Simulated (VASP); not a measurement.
# Pa2Te (Fm-3m) in VASP: notebook

The runs below take Pa2Te through single point, with PBEsol.

Program: VASP 6.6.1. These are calculated values, not measurements. Logs are shortened: lines on timing, memory, paths and dates and some standing lists are left out, and cuts for length are marked.

## 1. The cell of the first run

Symmetry: Fm-3m, No. 225, cubic system. The conventional cell has a = 7.014 Å, b = 7.014 Å, c = 7.014 Å, α = 90.00°, β = 90.00°, γ = 90.00°. Pa (site symmetry -43m) has 4 Te at 3.04 Å and 6 Pa at 3.51 Å within 4.0 Å. Within 4.0 Å of Te (site symmetry m-3m) lie 8 Pa at 3.04 Å.

## 2. Single point, PBEsol, collinear spin

Contents of INCAR:

```
ALGO = Normal
EDIFF = 1E-6
ENCUT = 520
GGA = PS
ISIF = 2
ISMEAR = 0
ISPIN = 2
LASPH = True
LCHARG = True
LELF = True
LMAXMIX = 6
LORBIT = 11
LREAL = False
LVHAR = True
LWAVE = False
MAGMOM = 0.05 0.05 0
NBANDS = 27
NELM = 150
PREC = Accurate
SIGMA = 0.05
```

Contents of KPOINTS:

```
k-points
0
Gamma
  8 8 8
```

Contents of POSCAR:

```
Pa2Te
1.0
    0.0000000000      3.5069255705      3.5069255705
    3.5069255705      0.0000000000      3.5069255705
    3.5069255705      3.5069255705      0.0000000000
Pa Te
2 1
Direct
    0.2500000000      0.2500000000      0.2500000000
    0.7500000000      0.7500000000      0.7500000000
    0.0000000000      0.0000000000      0.0000000000
```

Potentials or basis: VASP PAW PBE potentials, release 64 (Pa, Te).

Run with:

```console
$ cat potpaw_PBE.64/Pa/POTCAR potpaw_PBE.64/Te/POTCAR > POTCAR
$ mpirun -np 1 vasp_std > vasp.out
```

OUTCAR:

```text
EDIFF = 1E-6
   ENCUT = 520
   GGA = PS
   ISIF = 2
   ISMEAR = 0
   ISPIN = 2
   LASPH = True
   LORBIT = 11
   LREAL = False
   NELM = 150
   PREC = Accurate

 ion  position               nearest neighbor table
   1  0.250  0.250  0.250-   3 3.04   3 3.04   3 3.04   3 3.04   2 3.51   2 3.51   2 3.51   2 3.51
                             2 3.51   2 3.51
   2  0.750  0.750  0.750-   3 3.04   3 3.04   3 3.04   3 3.04   1 3.51   1 3.51   1 3.51   1 3.51
                             1 3.51   1 3.51
   3  0.000  0.000  0.000-   2 3.04   2 3.04   2 3.04   1 3.04   2 3.04   1 3.04   1 3.04   1 3.04

  LATTYP: Found a face centered cubic cell.
 ALAT       =     7.0138511410

  Lattice vectors:

 A1 = (   0.0000000000,   3.5069255705,   3.5069255705)
 A2 = (   3.5069255705,   0.0000000000,   3.5069255705)
 A3 = (   3.5069255705,   3.5069255705,   0.0000000000)

Analysis of symmetry for initial positions (statically):
=====================================================================
 Subroutine PRICEL returns:
 Original cell was already a primitive cell.

 Routine SETGRP: Setting up the symmetry group for a
 face centered cubic supercell.

 Subroutine GETGRP returns: Found 48 space group operations
 (whereof 48 operations were pure point group operations)
 out of a pool of 48 trial point group operations.

The static configuration has the point symmetry O_h .

Analysis of symmetry for dynamics (positions and initial velocities):
=====================================================================
 Subroutine PRICEL returns:
 Original cell was already a primitive cell.

 Routine SETGRP: Setting up the symmetry group for a
 face centered cubic supercell.

 Subroutine GETGRP returns: Found 48 space group operations
 (whereof 48 operations were pure point group operations)
 out of a pool of 48 trial point group operations.

The dynamic configuration has the point symmetry O_h .

Analysis of structural, dynamic, and magnetic symmetry:
=====================================================================
 Subroutine PRICEL returns:
 Original cell was already a primitive cell.

 Routine SETGRP: Setting up the symmetry group for a
 face centered cubic supercell.

 Subroutine GETGRP returns: Found 48 space group operations
 (whereof 48 operations were pure point group operations)
 out of a pool of 48 trial point group operations.

The overall configuration has the point symmetry O_h .

 Subroutine INISYM returns: Found 48 space group operations
 (whereof 48 operations are pure point group operations),
 and found     1 'primitive' translations

----------------------------------------------------------------------------------------

                                     Primitive cell

  volume of cell :      86.2600

  direct lattice vectors                    reciprocal lattice vectors
     0.000000000  3.506925570  3.506925570    -0.142575025  0.142575025  0.142575025
     3.506925570  0.000000000  3.506925570     0.142575025 -0.142575025  0.142575025
     3.506925570  3.506925570  0.000000000     0.142575025  0.142575025 -0.142575025

  length of vectors
     4.959541704  4.959541704  4.959541704     0.246947187  0.246947187  0.246947187

  position of ions in fractional coordinates (direct lattice)
     0.250000000  0.250000000  0.250000000
     0.750000000  0.750000000  0.750000000
     0.000000000  0.000000000  0.000000000

  ion indices of the primitive-cell ions
   primitive index   ion index
                 1           1
                 2           2
                 3           3

----------------------------------------------------------------------------------------

 KPOINTS: k-points

Automatic generation of k-mesh.
 Grid dimensions read from file:
 generate k-points for:    8    8    8

 Generating k-lattice:

  Cartesian coordinates                     Fractional coordinates (reciprocal lattice)
    -0.017821878  0.017821878  0.017821878     0.125000000  0.000000000  0.000000000
     0.017821878 -0.017821878  0.017821878     0.000000000  0.125000000  0.000000000
     0.017821878  0.017821878 -0.017821878     0.000000000  0.000000000  0.125000000

  Length of vectors
     0.030868398  0.030868398  0.030868398

  Shift w.r.t. Gamma in fractional coordinates (k-lattice)
     0.000000000  0.000000000  0.000000000

 Subroutine IBZKPT returns following result:
 ===========================================

 Found     29 irreducible k-points:

 Following reciprocal coordinates:
            Coordinates               Weight
  0.000000  0.000000  0.000000      1.000000
  0.125000  0.000000  0.000000      8.000000
  0.250000  0.000000  0.000000      8.000000
  0.375000  0.000000  0.000000      8.000000
  0.500000  0.000000  0.000000      4.000000
  0.125000  0.125000  0.000000      6.000000
[... 16 lines left out ...]
  0.500000  0.250000  0.125000     48.000000
 -0.375000  0.250000  0.125000     24.000000
 [... further k-points ...]
   k-points           NKPTS =     29   k-points in BZ     NKDIM =     29   number of bands    NBANDS=     27
   number of dos      NEDOS =    301   number of ions     NIONS =      3
   total plane-waves  NPLWV =  64000
   dimension x,y,z NGX =    40 NGY =   40 NGZ =   40
   dimension x,y,z NGXF=    80 NGYF=   80 NGZF=   80
   ions per type =               2   1
   NGX,Y,Z   is equivalent  to a cutoff of  13.41, 13.41, 13.41 a.u.
   NGXF,Y,Z  is equivalent  to a cutoff of  26.82, 26.82, 26.82 a.u.
 SYSTEM =  unknown system
   PREC   = accura    normal or accurate (medium, high low for compatibility)
   ISTART =      0    job   : 0-new  1-cont  2-samecut
   ICHARG =      2    charge: 1-file 2-atom 10-const
   ISPIN  =      2    spin polarized calculation?
   LNONCOLLINEAR =      F non collinear calculations
   LSORBIT =      F    spin-orbit coupling
   LASPH  =      T    aspherical Exc in radial PAW
   ENCUT  =  520.0 eV  38.22 Ry    6.18 a.u.   9.22  9.22  9.22*2*pi/ulx,y,z
   NELM   =    150;   NELMIN=  2; NELMDL= -5     # of ELM steps
   EDIFF  = 0.1E-05   stopping-criterion for ELM
   LREAL  =      F    real-space projection
   EDIFFG = 0.1E-04   stopping-criterion for IOM
   NSW    =      0    number of steps for IOM
   IBRION =     -1    ionic relax: 0-MD 1-quasi-New 2-CG
   NFREE  =      0    steps in history (QN), initial steepest desc. (CG)
   ISIF   =      2    stress and relaxation
   ISYM   =      2    0-nonsym 1-usesym 2-fastsym
   POTIM  = 0.5000    time-step for ionic-motion
   TEBEG  =    0.0;   TEEND  =   0.0 temperature during run
   PSTRESS=    0.0 pullay stress
   NELECT =      32.0000    total number of electrons
   NUPDOWN=      -1.0000    fix difference up-down
   EMIN   =  10.00;   EMAX   =-10.00  energy-range for DOS
[... 5 lines left out ...]
     AMIX     =   0.40;   BMIX     =  1.00
     AMIX_MAG =   1.60;   BMIX_MAG =  1.00
  volume/ion in A,a.u.               =      28.75       194.04
  Fermi-wavevector in a.u.,A,eV,Ry     =   1.176310  2.222903 18.826437  1.383704
  Thomas-Fermi vector in A             =   2.312676
   LORBIT       =     11    0 simple, 1 ext, 2 COOP (PROOUT), +10 PAW based schemes
   GGA     = PS    functional components
   LHFCALC =     F    Hartree Fock is set to
   AEXX    =    0.0000 exact exchange contribution
   IVDW    =     0    specifies the selected vdW correction
   LEPSILON=     F    determine dielectric tensor
   LRPA    =     F    only Hartree local field effects (RPA)
 spin polarized calculation
 Gauss-broadening in eV      SIGMA  =   0.05
  energy-cutoff  :      520.00
  volume of cell :       86.26
 maximum number of plane-waves:      2346
 NGX is ok and might be reduce to    40
   NGX = 19   NGY = 19   NGZ = 19

 number of electron      32.0000000 magnetization       0.0167320

 Free energy of the ion-electron system (eV)
  ---------------------------------------------------
  ext. energy  EPLUGINS =         0.00000000
  ---------------------------------------------------
  free energy    TOTEN  =       -22.90041092 eV

  energy without entropy =      -22.88966418  energy(sigma->0) =      -22.89503755

 E-fermi :  10.2170     XC(G=0): -10.9621

 val. band max:       10.1932519129   @ k =   0.3750   0.0000   0.0000
 cond. band min:      10.2322314019   @ k =  -0.2500   0.5000   0.2500
 fundamental gap:      0.0389794889
 Fermi energy:        10.2169679363

 spin component 1

 k-point     1 :       0.0000    0.0000    0.0000
  band No.  band energies     occupation
      1     -32.2003      1.00000
      2     -31.9845      1.00000
      3      -9.0215      1.00000
      4      -9.0215      1.00000
      5      -9.0215      1.00000
      6      -8.1288      1.00000
[... 19 lines left out ...]
     26      11.3868      0.00000
     27      11.3868      0.00000
[... 667 lines left out ...]
      5      -8.6793      1.00000
      6      -8.6718      1.00000
[... 19 lines left out ...]
     26      11.2278      0.00000
     27      11.6159      0.00000

 [... further k-points ...]

 spin component 2

 k-point     1 :       0.0000    0.0000    0.0000
  band No.  band energies     occupation
      1     -32.1966      1.00000
      2     -31.9807      1.00000
      3      -9.0183      1.00000
      4      -9.0183      1.00000
      5      -9.0183      1.00000
      6      -8.1257      1.00000
[... 19 lines left out ...]
     26      11.3901      0.00000
     27      11.3901      0.00000
[... 667 lines left out ...]
      5      -8.6762      1.00000
      6      -8.6687      1.00000
[... 19 lines left out ...]
     26      11.2310      0.00000
     27      11.6190      0.00000

 [... further k-points ...]

------------------------ aborting loop because EDIFF is reached ----------------------------------------

  FORCE on cell =-STRESS in cart. coord.  units (eV):
  Direction    XX          YY          ZZ          XY          YZ          ZX
  --------------------------------------------------------------------------------------
  -------------------------------------------------------------------------------------
  Total        0.0095764      0.0095764      0.0095764      0.0000000     -0.0000000     -0.0000000
  in kB        0.1778696      0.1778696      0.1778696      0.0000000     -0.0000000     -0.0000000
  external PRESSURE =       0.1778696 kB  Pullay stress =       0.0000000 kB

 VOLUME and BASIS-vectors are now :
 -----------------------------------------------------------------------------
  energy-cutoff  :      520.00
  volume of cell :       86.26
      direct lattice vectors                 reciprocal lattice vectors
     0.000000000  3.506925570  3.506925570    -0.142575025  0.142575025  0.142575025
     3.506925570  0.000000000  3.506925570     0.142575025 -0.142575025  0.142575025
     3.506925570  3.506925570  0.000000000     0.142575025  0.142575025 -0.142575025

 POSITION                                       TOTAL-FORCE (eV/Angst)
 -----------------------------------------------------------------------------------
      1.75346      1.75346      1.75346        -0.000000      0.000000     -0.000000
      5.26039      5.26039      5.26039         0.000000     -0.000000      0.000000
      0.00000      0.00000      0.00000         0.000000     -0.000000      0.000000
 -----------------------------------------------------------------------------------
    total drift:                                0.000000     -0.000000      0.000000

  FREE ENERGIE OF THE ION-ELECTRON SYSTEM (eV)
  ---------------------------------------------------
  free  energy   TOTEN  =       -22.9004109161 eV

  energy  without entropy=      -22.8896641832  energy(sigma->0) =      -22.89503755

 total charge

# of ion       s       p       d       f       tot
--------------------------------------------------
    1        2.176   5.831   1.467   1.247  10.721
    2        2.176   5.831   1.467   1.247  10.721
    3        1.339   2.088   0.149   0.000   3.576
--------------------------------------------------
tot          5.691  13.749   3.084   2.494  25.017

 magnetization (x)

# of ion       s       p       d       f       tot
--------------------------------------------------
    1        0.000   0.000   0.001   0.005   0.006
    2        0.000   0.000   0.001   0.005   0.006
    3       -0.000  -0.000   0.000   0.000  -0.000
--------------------------------------------------
tot          0.000  -0.000   0.002   0.010   0.012
```

Run time: 1.7 min. Hardware: 1 thread of Intel Xeon 6975P-C (Granite Rapids), shared host; peak memory 0.36 GiB.

What came out:

```yaml
Free_energy: -22.9004 eV
Pressure: 0.0 GPa
Band_gap_on_the_k_mesh: zero (filled and empty bands overlap)
Net_moment: 0.02 μB per cell
Valence_electrons_inside_the_program's_atomic_spheres: Pa 10.72; Te 3.58
```

Levels at points of the mesh, in eV from the Fermi level:
Spin up:
```
           k point  band 13  band 14  band 15  band 16  band 17  band 18  band 19  band 20
(0.00, 0.00, 0.00)    -2.01    -2.01    -1.70     0.45     0.45     0.45     0.62     0.62
(0.50, 0.00, 0.00)    -0.72    -0.68    -0.68    -0.43     0.03     0.03     0.16     0.16
(0.50, 0.50, 0.00)    -1.54    -1.35    -1.06    -0.32     0.33     0.34     0.39     0.39
```
Spin down:
```tsv
k point	band 12	band 13	band 14	band 15	band 16	band 17	band 18	band 19	band 20	band 21
(0.00, 0.00, 0.00)	-5.35	-2.01	-2.01	-1.70	0.45	0.45	0.45	0.62	0.62	0.62
(0.50, 0.00, 0.00)	-4.42	-0.71	-0.68	-0.68	-0.42	0.03	0.03	0.16	0.16	0.59
(0.50, 0.50, 0.00)	-3.51	-1.53	-1.34	-1.06	-0.32	0.33	0.34	0.40	0.40	0.53
```

Caveat: the PAW data sets were made with another functional, which shifts forces and pressure a little; spin-orbit coupling is left out, which moves the levels of the heavy elements.

## 3. Single point, PBEsol, collinear spin

This run uses another cell than the first one, of 28.37 Å³/atom.

Contents of INCAR:

```
ALGO = Normal
EDIFF = 1E-6
ENCUT = 520
GGA = PS
ISIF = 2
ISMEAR = 0
ISPIN = 2
LASPH = True
LCHARG = False
LMAXMIX = 6
LORBIT = 11
LREAL = False
LWAVE = False
MAGMOM = 2 2 0
NBANDS = 27
NELM = 150
PREC = Accurate
SIGMA = 0.05
```

KPOINTS is that of step 2.

Contents of POSCAR:

```
Pa2Te
1.0
    0.0000000000      3.4911481760      3.4911481760
    3.4911481760      0.0000000000      3.4911481760
    3.4911481760      3.4911481760      0.0000000000
Pa Te
2 1
Direct
    0.2500000000      0.2500000000      0.2500000000
    0.7500000000      0.7500000000      0.7500000000
    0.0000000000      0.0000000000      0.0000000000
```

Potentials or basis: VASP PAW PBE potentials, release 64 (Pa, Te).

Run with:

```console
$ cat potpaw_PBE.64/Pa/POTCAR potpaw_PBE.64/Te/POTCAR > POTCAR
$ mpirun -np 1 vasp_std > vasp.out
```

Wall time 1.8 min (1 thread of Intel Xeon 6975P-C (Granite Rapids), shared host); peak memory 0.35 GiB.

It converged, with:

| Item | Value |
| --- | --- |
| Free energy | -22.8955 eV |
| Pressure | 1.3 GPa |
| Band gap on the k mesh | zero (filled and empty bands overlap) |
| Net moment | 0.01 μB per cell |
| Valence electrons inside the program's atomic spheres | Pa 10.75; Te 3.59 |

Levels at points of the mesh, in eV from the Fermi level:
Spin up:
```
           k point  band 14  band 15  band 16  band 17  band 18  band 19
(0.00, 0.00, 0.00)    -2.05    -1.70     0.46     0.46     0.46     0.64
(0.50, 0.00, 0.00)    -0.70    -0.70    -0.42     0.03     0.03     0.16
(0.50, 0.50, 0.00)    -1.35    -1.09    -0.34     0.34     0.35     0.41
```
Spin down:
| k point | band 13 | band 14 | band 15 | band 16 | band 17 | band 18 | band 19 | band 20 |
| --- | --- | --- | --- | --- | --- | --- | --- | --- |
| (0.00, 0.00, 0.00) | -2.05 | -2.05 | -1.70 | 0.46 | 0.46 | 0.46 | 0.64 | 0.64 |
| (0.50, 0.00, 0.00) | -0.74 | -0.70 | -0.70 | -0.42 | 0.03 | 0.03 | 0.16 | 0.16 |
| (0.50, 0.50, 0.00) | -1.56 | -1.35 | -1.09 | -0.33 | 0.34 | 0.35 | 0.41 | 0.41 |

Caveat: the PAW data sets were made with another functional, which shifts forces and pressure a little; spin-orbit coupling is left out, which moves the levels of the heavy elements.

The gap in the log of VASP goes by the Fermi energy; the results here count the filled bands.